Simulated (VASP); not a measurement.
BeAl14N16 (a cell with a defect), 31 atoms in the cell. The cell holds a defect, 31 atoms: a = 6.260 Å, b = 6.260 Å, c = 10.035 Å, α = 90.00°, β = 90.00°, γ = 120.00°. 

* Program: VASP 6.6.1
* Task: single point
* Functional: LDA
* Potentials or basis: VASP PAW LDA potentials, release 64 (Be, N, Al)
* Cutoff: 520 eV
* k mesh: 1 × 1 × 1, shifted
* Occupations: fermi-dirac, width 0.01 eV
* Spin: no spin polarisation
* Dipole correction: no
* Charge: -4
* Further INCAR settings: LREAL = Auto; ALGO = Normal; EDIFF = 1e-06; NBANDS = 83; NELECT = 128.0

Potentials or basis: VASP PAW LDA potentials, release 64 (Be, N, Al).

The run is started by

```sh
$ cat potpaw_LDA.64/Be/POTCAR potpaw_LDA.64/N/POTCAR potpaw_LDA.64/Al/POTCAR > POTCAR
$ mpirun -np 1 vasp_std > vasp.out
```

Hardware: 1 thread of Intel(R) Xeon(R) Processor (Emerald Rapids) (shared host).

Task: How long does it take, and how much memory?

Result: It took 5.9 min on 1 thread of Intel(R) Xeon(R) Processor (Emerald Rapids) (shared host), peak memory 0.4 GiB. Counts: scf iterations 16, k points 6.
